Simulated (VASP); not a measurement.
# Ge in VASP: relaxation of the atoms with PBE

Aim: the relaxation of the atoms of Ge with PBE.

All numbers are computed with VASP 6.6.1; they aren't measurements. Logs are shortened: lines on timing, memory, paths and dates and some standing lists are left out, and cuts for length are marked.

## Step 1: The cell of the first run

The cell holds a slab with vacuum, 6 atoms: a = 3.998 Å, b = 3.998 Å, c = 27.430 Å, α = 90.00°, β = 90.00°, γ = 120.00°.

## Step 2: Relaxation of the atoms, PBE

The input, INCAR:

```
SYSTEM = Ge
PREC = Accurate
ENCUT = 520
EDIFF = 1E-6
ISMEAR = 0
SIGMA = 0.1
LREAL = .FALSE.
LASPH = .TRUE.
NELM = 60
ALGO = Normal
ISIF = 2
LWAVE = .FALSE.
LCHARG = .FALSE.
LDIPOL = .TRUE.
IDIPOL = 3
DIPOL = 0.5 0.5 0.500
GGA = PE
IBRION = 2
NSW = 60
EDIFFG = -0.04
KPAR = 4
```

The input, KPOINTS:

```
Automatic mesh
0
G
  9 9 1
  0 0 0
```

The input, POSCAR:

```
Ge
1.0
    3.9975858400      0.0000000000      0.0000000000
   -1.9987929200      3.4620108900      0.0000000000
    0.0000000000      0.0000000000     27.4295962663
Ge
6
Selective dynamics
Direct
    0.3333333300      0.6666666600      0.3645697116  F F F
    0.6666666700      0.3333333400      0.3948369575  F F F
    0.6666666700      0.3333333400      0.4848663770  F F F
    0.3333333300      0.6666666600      0.5151336230  T T T
    0.3333333300      0.6666666600      0.6051630425  T T T
    0.6666666700      0.3333333400      0.6354302884  T T T
```

Potentials or basis: VASP PAW PBE potentials, release 64 (Ge_d).

Launch:

```bash
> cat potpaw_PBE.64/Ge_d/POTCAR > POTCAR
> mpirun -np 4 vasp_std > vasp.out
```

OUTCAR:

```text
SYSTEM = Ge
   PREC = Accurate
   ENCUT = 520
   EDIFF = 1E-6
   ISMEAR = 0
   LREAL = .FALSE.
   LASPH = .TRUE.
   NELM = 60
   ISIF = 2
   GGA = PE
   IBRION = 2
   NSW = 60
   EDIFFG = -0.04

 ion  position               nearest neighbor table
   1  0.333  0.667  0.365-   2 2.45   2 2.45   2 2.45
   2  0.667  0.333  0.395-   1 2.45   1 2.45   1 2.45   3 2.47
   3  0.667  0.333  0.485-   4 2.45   4 2.45   4 2.45   2 2.47
   4  0.333  0.667  0.515-   3 2.45   3 2.45   3 2.45   5 2.47
   5  0.333  0.667  0.605-   6 2.45   6 2.45   6 2.45   4 2.47
   6  0.667  0.333  0.635-   5 2.45   5 2.45   5 2.45

  LATTYP: Found a hexagonal cell.
 ALAT       =     3.9975858400
 C/A-ratio  =     6.8615402806

  Lattice vectors:

 A1 = (   3.9975858400,   0.0000000000,   0.0000000000)
 A2 = (  -1.9987929200,   3.4620108900,   0.0000000000)
 A3 = (   0.0000000000,   0.0000000000,  27.4295962663)

Analysis of symmetry for initial positions (statically):
=====================================================================
 Subroutine PRICEL returns:
 Original cell was already a primitive cell.

 Routine SETGRP: Setting up the symmetry group for a
 hexagonal supercell.

 Subroutine GETGRP returns: Found 12 space group operations
 (whereof 12 operations were pure point group operations)
 out of a pool of 24 trial point group operations.

The static configuration has the point symmetry D_3d.

Analysis of symmetry for dynamics (positions and initial velocities):
=====================================================================
 Subroutine PRICEL returns:
 Original cell was already a primitive cell.

 Routine SETGRP: Setting up the symmetry group for a
 hexagonal supercell.

 Subroutine GETGRP returns: Found 12 space group operations
 (whereof 12 operations were pure point group operations)
 out of a pool of 24 trial point group operations.

The dynamic configuration has the point symmetry D_3d.

Analysis of constrained symmetry for selective dynamics:
=====================================================================
 Subroutine PRICEL returns:
 Original cell was already a primitive cell.

 Routine SETGRP: Setting up the symmetry group for a
 hexagonal supercell.

 Subroutine GETGRP returns: Found  6 space group operations
 (whereof  6 operations were pure point group operations)
 out of a pool of 24 trial point group operations.

The constrained configuration has the point symmetry C_3v.

 Subroutine INISYM returns: Found  6 space group operations
 (whereof  6 operations are pure point group operations),
 and found     1 'primitive' translations

----------------------------------------------------------------------------------------

                                     Primitive cell

  volume of cell :     379.6170

  direct lattice vectors                    reciprocal lattice vectors
     3.997585840  0.000000000  0.000000000     0.250150976  0.144424733  0.000000000
    -1.998792920  3.462010890  0.000000000     0.000000000  0.288849467  0.000000000
     0.000000000  0.000000000 27.429596266     0.000000000  0.000000000  0.036456971

  length of vectors
     3.997585840  3.997585839 27.429596266     0.288849467  0.288849467  0.036456971

  position of ions in fractional coordinates (direct lattice)
     0.333333330  0.666666660  0.364569712
     0.666666670  0.333333340  0.394836957
     0.666666670  0.333333340  0.484866377
     0.333333330  0.666666660  0.515133623
     0.333333330  0.666666660  0.605163043
     0.666666670  0.333333340  0.635430288

[... 43 lines left out ...]
  0.222222  0.111111  0.000000     12.000000
  0.333333  0.111111  0.000000     12.000000
  0.444444  0.111111  0.000000      6.000000
  0.222222  0.222222  0.000000      6.000000
  0.333333  0.222222  0.000000     12.000000
  0.333333  0.333333  0.000000      2.000000
   k-points           NKPTS =     12   k-points in BZ     NKDIM =     12   number of bands    NBANDS=     50
   number of dos      NEDOS =    301   number of ions     NIONS =      6
   total plane-waves  NPLWV = 189000
   dimension x,y,z NGX =    30 NGY =   30 NGZ =  210
   dimension x,y,z NGXF=    60 NGYF=   60 NGZF=  420
   ions per type =               6
   NGX,Y,Z   is equivalent  to a cutoff of  12.48, 12.48, 12.73 a.u.
   NGXF,Y,Z  is equivalent  to a cutoff of  24.95, 24.95, 25.46 a.u.
 SYSTEM =  Ge
   PREC   = accura    normal or accurate (medium, high low for compatibility)
   ISTART =      0    job   : 0-new  1-cont  2-samecut
   ICHARG =      2    charge: 1-file 2-atom 10-const
   ISPIN  =      1    spin polarized calculation?
   LNONCOLLINEAR =      F non collinear calculations
   LSORBIT =      F    spin-orbit coupling
   LASPH  =      T    aspherical Exc in radial PAW
   ENCUT  =  520.0 eV  38.22 Ry    6.18 a.u.   7.43  7.43 51.00*2*pi/ulx,y,z
   NELM   =     60;   NELMIN=  2; NELMDL= -5     # of ELM steps
   EDIFF  = 0.1E-05   stopping-criterion for ELM
   LREAL  =      F    real-space projection
   EDIFFG = -.4E-01   stopping-criterion for IOM
   NSW    =     60    number of steps for IOM
   IBRION =      2    ionic relax: 0-MD 1-quasi-New 2-CG
   NFREE  =      1    steps in history (QN), initial steepest desc. (CG)
   ISIF   =      2    stress and relaxation
   ISYM   =      2    0-nonsym 1-usesym 2-fastsym
   POTIM  = 0.5000    time-step for ionic-motion
   TEBEG  =    0.0;   TEEND  =   0.0 temperature during run
   PSTRESS=    0.0 pullay stress
   NELECT =      84.0000    total number of electrons
   NUPDOWN=      -1.0000    fix difference up-down
   EMIN   =  10.00;   EMAX   =-10.00  energy-range for DOS
   EFERMI =   0.00;   METHOD = LEGACY
   ISMEAR =     0;   SIGMA  =   0.10  broadening in eV -4-tet -1-fermi 0-gaus
   EFERMI_NEDOS =   21; number of points for ismear=-14 and -15
   IALGO  =     38    algorithm
   IMIX   =      4    mixing-type and parameters
     AMIX     =   0.40;   BMIX     =  1.00
     AMIX_MAG =   1.60;   BMIX_MAG =  1.00
  volume/ion in A,a.u.               =      63.27       426.96
  Fermi-wavevector in a.u.,A,eV,Ry     =   0.990192  1.871191 13.340241  0.980480
  Thomas-Fermi vector in A             =   2.121845
   LORBIT       =      0    0 simple, 1 ext, 2 COOP (PROOUT), +10 PAW based schemes
   GGA     = PE    functional components
   LHFCALC =     F    Hartree Fock is set to
   AEXX    =    0.0000 exact exchange contribution
   IVDW    =     0    specifies the selected vdW correction
   LEPSILON=     F    determine dielectric tensor
   LRPA    =     F    only Hartree local field effects (RPA)
 conjugate gradient relaxation of ions
 non-spin polarized calculation
 Gauss-broadening in eV      SIGMA  =   0.10
  energy-cutoff  :      520.00
  volume of cell :      379.62
 maximum number of plane-waves:     10297
 NGX is ok and might be reduce to    30

--------------------------------------- Ionic step        1  -------------------------------------------

 number of electron      84.0000079 magnetization

 Free energy of the ion-electron system (eV)
  ---------------------------------------------------
  ext. energy  EPLUGINS =         0.00000000
  ---------------------------------------------------
  free energy    TOTEN  =       -25.12267993 eV

  energy without entropy =      -25.09463145  energy(sigma->0) =      -25.10865569

------------------------ aborting loop because EDIFF is reached ----------------------------------------

  FORCE on cell =-STRESS in cart. coord.  units (eV):
  Direction    XX          YY          ZZ          XY          YZ          ZX
  --------------------------------------------------------------------------------------
  -------------------------------------------------------------------------------------
  Total        2.4047298      2.4047298      2.4210203      0.0000000      0.0000000     -0.0000000
  in kB       10.1491865     10.1491865     10.2179405      0.0000000      0.0000000     -0.0000000
  external PRESSURE =      10.1721045 kB  Pullay stress =       0.0000000 kB
[... 269 lines left out ...]
 number of electron      84.0000075 magnetization

------------------------ aborting loop because EDIFF is reached ----------------------------------------

 vacuum level on the upper side and lower side of the slab       (xc-potential included)        -0.109        -0.034

  FORCE on cell =-STRESS in cart. coord.  units (eV):
  Direction    XX          YY          ZZ          XY          YZ          ZX
  --------------------------------------------------------------------------------------
  -------------------------------------------------------------------------------------
  Total        1.9886144      1.9886144      1.4230820     -0.0000000      0.0000000      0.0000000
  in kB        8.3929671      8.3929671      6.0061319     -0.0000000      0.0000000      0.0000000
  external PRESSURE =       7.5973554 kB  Pullay stress =       0.0000000 kB
[... 21 lines left out ...]
  FREE ENERGIE OF THE ION-ELECTRON SYSTEM (eV)
  ---------------------------------------------------
  free  energy   TOTEN  =       -25.1449684932 eV

  energy  without entropy=      -25.1168449889  energy(sigma->0) =      -25.13090674

 dipolmoment           0.000000      0.000000     -0.001701 electrons x Angstroem

--------------------------------------- Ionic step        9  -------------------------------------------

 number of electron      84.0000081 magnetization

 dipolmoment           0.000000      0.000000      0.001841 electrons x Angstroem

 Free energy of the ion-electron system (eV)
  ---------------------------------------------------
  ext. energy  EPLUGINS =         0.00000000
  ---------------------------------------------------
  free energy    TOTEN  =       -25.14676019 eV

  energy without entropy =      -25.11993778  energy(sigma->0) =      -25.13334899

 E-fermi :  -1.3300     XC(G=0):  -4.1540

 val. band max:       -1.3456148261   @ k =   0.3333   0.0000   0.0000
 cond. band min:      -1.2876951078   @ k =   0.2222   0.1111   0.0000
 fundamental gap:      0.0579197183
 Fermi energy:        -1.3299879110

 k-point     1 :       0.0000    0.0000    0.0000
  band No.  band energies     occupation
      1     -25.8628      2.00000
      2     -25.8628      2.00000
      3     -25.8316      2.00000
      4     -25.7955      2.00000
      5     -25.7955      2.00000
      6     -25.7825      2.00000
[... 625 lines left out ...]
     49       4.4895      0.00000
     50       4.9310      0.00000

------------------------ aborting loop because EDIFF is reached ----------------------------------------

 vacuum level on the upper side and lower side of the slab       (xc-potential included)         0.005        -0.018

  FORCE on cell =-STRESS in cart. coord.  units (eV):
  Direction    XX          YY          ZZ          XY          YZ          ZX
  --------------------------------------------------------------------------------------
  -------------------------------------------------------------------------------------
  Total        1.7870457      1.7870457      1.1725621     -0.0000000      0.0000000     -0.0000000
  in kB        7.5422444      7.5422444      4.9488101     -0.0000000      0.0000000     -0.0000000
  external PRESSURE =       6.6777663 kB  Pullay stress =       0.0000000 kB
[... 21 lines left out ...]
  FREE ENERGIE OF THE ION-ELECTRON SYSTEM (eV)
  ---------------------------------------------------
  free  energy   TOTEN  =       -25.1467601918 eV

  energy  without entropy=      -25.1199377797  energy(sigma->0) =      -25.13334899

 reached required accuracy - stopping structural energy minimisation

 vacuum level on the upper side and lower side of the slab         3.305         3.282
```

Wall time 17 min (4 MPI ranks of AMD EPYC 7R43 (Zen 3), shared host); peak memory 0.55 GiB.

What came out:

| Property | Result |
| --- | --- |
| Free energy | -25.1468 eV |
| Energy gained by relaxing | 4.0 meV/atom |
| Ionic steps | 9 |
| Band gap on the k mesh | zero (bands 42 and 43 overlap by 0.47 eV) |

Step by step:
```csv
step,energy change (eV),largest force on free atoms (eV/Å),pressure (GPa)
1,0.0000,0.3448,1.02
2,-0.0057,0.2163,1.02
3,-0.0089,0.1172,1.00
4,-0.0090,0.1455,0.99
5,-0.0112,0.1194,1.00
6,-0.0167,0.1119,0.91
7,-0.0221,0.0997,0.77
8,-0.0223,0.0959,0.76
9,-0.0241,0.0082,0.67
```

Final structure:
```
Ge
1.0
     3.99759    0.00000    0.00000
    -1.99879    3.46201    0.00000
     0.00000    0.00000   27.42960
Ge
6
Direct
  0.33333 0.66667 0.36457
  0.66667 0.33333 0.39484
  0.66667 0.33333 0.48487
  0.33333 0.66667 0.51706
  0.33333 0.66667 0.61018
  0.66667 0.33333 0.64083
```

The gap in the log of VASP goes by the Fermi energy; the results here count the filled bands.